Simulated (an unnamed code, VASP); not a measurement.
# Two plane-wave programs on GaN

The input INCAR:

```
  PREC = Accurate
  ENCUT = 520
  EDIFF = 1E-7
  ISMEAR = 0
  SIGMA = 0.05
  LREAL = False
  LASPH = True
  NELM = 100
  ALGO = Normal
  ISIF = 2
  LWAVE = False
  LCHARG = True
  GGA = PE
  LELF = True
  LVHAR = True
  NBANDS = 36
```

KPOINTS

```
Automatic mesh
0
Gamma
  10 10 4
```

File POSCAR:

```
GaN
1.0
    2.2742384928     -2.2742384928      0.0000000000
    2.2742384928      0.0000000000     -2.2742384928
    7.2016036112      3.2219136726      3.2219136726
Ga N
3 3
Direct
    0.5382013900     -0.4617986100      0.7917000000
    0.0659680567      0.0659680567      0.4583666667
    0.5937347233      0.5937347233      0.1250333333
    0.1562597233      0.1562597233      0.8750333333
    0.6840263900     -0.3159736100      0.5417000000
    0.2117930567      0.2117930567      0.2083666667
```

Input for the unnamed code:

```yaml
crystal:
  lattice:
    - [2.2742384928, -2.2742384928, 0.0]
    - [2.2742384928, 0.0, -2.2742384928]
    - [7.2016036112, 3.2219136726, 3.2219136726]
  atoms:
    - { symbol: Ga, position: [0.53820139, -0.46179861, 0.7917] }
    - { symbol: Ga, position: [0.0659680567, 0.0659680567, 0.4583666667] }
    - { symbol: Ga, position: [0.5937347233, 0.5937347233, 0.1250333333] }
    - { symbol: "N", position: [0.1562597233, 0.1562597233, 0.8750333333] }
    - { symbol: "N", position: [0.68402639, -0.31597361, 0.5417] }
    - { symbol: "N", position: [0.2117930567, 0.2117930567, 0.2083666667] }
basis:
  ecutwfc: 420
kpoints:
  mp_grid: { grid: [10, 10, 4] }
hamiltonian:
  xc: pbe
scf:
  occupations: { method: gaussian, width: 0.05 }
output:
  forces: true
  stress: true
  eigenvalues: true
```

Alike in both runs: task single point; functional PBE; k mesh 10 × 10 × 4; occupations gaussian, width 0.05 eV; no spin polarisation.

|  | VASP | unnamed code |
| --- | --- | --- |
| version | VASP 6.6.1 | unnamed code |
| potentials or method | VASP PAW PBE potentials, release 64 (Ga_d, N), cutoff 520 eV | scalar-relativistic, plane waves, PAW |
| valence electrons in the cell | 54 | 54 |

VASP gave:

* gap on the k mesh at the Fermi level (eV): 0.89
* least direct gap on the mesh (eV): 0.89
* pressure (GPa): -2.2
* traceless stress, the component that is largest in VASP (GPa): 3.60
* rms of the force components (eV/Å): 0.228

Q: Which values does the unnamed code return?

A: gap on the k mesh at the Fermi level (eV): 0.88; least direct gap on the mesh (eV): 0.88; pressure (GPa): -2.3; traceless stress, the component that is largest in VASP (GPa): 3.63; rms of the force components (eV/Å): 0.228.

Atom by atom the forces differ by 0.002 eV/Å (rms over components).

Run times:

|  | unnamed code | VASP |
| --- | --- | --- |
| wall time | 9.8 s | not given |
| run on | 2 threads | 1 core |
| processor | Arm Neoverse V2 | Intel Xeon 6975P-C (Granite Rapids) |
| launch command | `dft run input.yaml --threads 2 --pin off --max-ram 5120MiB --backend cpu --events-out ev --progress --plain --runs-dir out` | `mpirun -np 1 vasp_std > vasp.out` |

Each time is that of a single run on a shared host, so it is rough. A time includes anything else that the run computed. The unnamed code was a development build. These times show the scale of the cost.
